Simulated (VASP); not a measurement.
SiO2:

```
Si O
1.0
     5.18714    0.00000    0.00000
    -2.59357    4.49219    0.00000
     0.00000    0.00000    5.68000
Si O
3 6
Direct
  0.00000 0.50000 0.00000
  0.50000 0.50000 0.33333
  0.50000 0.00000 0.66667
  0.78896 0.57791 0.16667
  0.26005 0.52009 0.16667
  0.78896 0.21104 0.83333
  0.26005 0.73995 0.83333
  0.42209 0.21104 0.50000
  0.47991 0.73995 0.50000
```

The cell was built from a structure type or drawn by symmetry, and may not be a known phase.

```yaml
Program: VASP 6.6.1
Task: relaxation of cell and atoms
Functional: PBE
Potentials_or_basis: VASP PAW PBE potentials, release 64 (Si, O)
Cutoff: 600 eV
k_mesh: 6 × 6 × 4
Occupations: gaussian, width 0.1 eV
Spin: no spin polarisation
```

At the start: pressure 2.3 GPa; volume 14.71 Å³/atom.

Problem. Where does the relaxation end?

Solution. Over 16 steps the energy falls by 285.4 meV/atom and the volume is 13.98 Å³/atom (-5.0 %); space group P3_112 (No. 151, to 0.1 Å) before, P6_422 (No. 181, to 0.1 Å).

Step by step:
```
step  energy change (eV)  largest force (eV/Å)  pressure (GPa)  volume (Å³)
   1              0.0000                3.7414            2.29       132.35
   2             -1.4728                1.8257           -5.23       136.35
   3             -1.6557                2.2103           -9.34       138.61
   4             -2.4037                0.7240           -1.80       128.38
   5             -2.4046                0.8401           -1.47       128.05
   6             -2.4886                0.3775            1.86       125.05
   7             -2.4886                0.3851            1.88       125.03
   8             -2.5450                0.2402            0.10       125.69
   9             -2.5528                0.2203           -0.82       126.02
  10             -2.5604                0.2236            0.53       125.10
  11             -2.5606                0.1771            0.37       125.21
  12             -2.5661                0.0795            0.52       125.22
  13             -2.5666                0.1283            0.58       125.22
  14             -2.5682                0.0742           -0.35       126.02
  15             -2.5685                0.0599           -0.09       125.80
  16             -2.5690                0.0355            0.06       125.78
```

Final structure:
```cif
data_structure
_symmetry_space_group_name_H-M 'P 1'
_symmetry_Int_Tables_number 1
_cell_length_a 5.1017
_cell_length_b 5.1017
_cell_length_c 5.5804
_cell_angle_alpha 90.000
_cell_angle_beta 90.000
_cell_angle_gamma 120.000
_cell_volume 125.78
loop_
_atom_site_label
_atom_site_type_symbol
_atom_site_fract_x
_atom_site_fract_y
_atom_site_fract_z
_atom_site_occupancy
Si1 Si 0.99987 0.49994 0.00000 1
Si2 Si 0.50006 0.49994 0.33333 1
Si3 Si 0.50006 0.00013 0.66667 1
O1 O 0.79240 0.58480 0.16667 1
O2 O 0.20789 0.41579 0.16667 1
O3 O 0.79240 0.20760 0.83333 1
O4 O 0.20789 0.79211 0.83333 1
O5 O 0.41520 0.20760 0.50000 1
O6 O 0.58421 0.79211 0.50000 1
```

Cost: the PBE cell relaxation behind this (9 atoms in its input) took 29 min of wall time on one MPI rank of Intel Xeon 8259CL. Launch command: `mpirun -np 1 vasp_std > vasp.out`. The host was shared, so the time is rough.
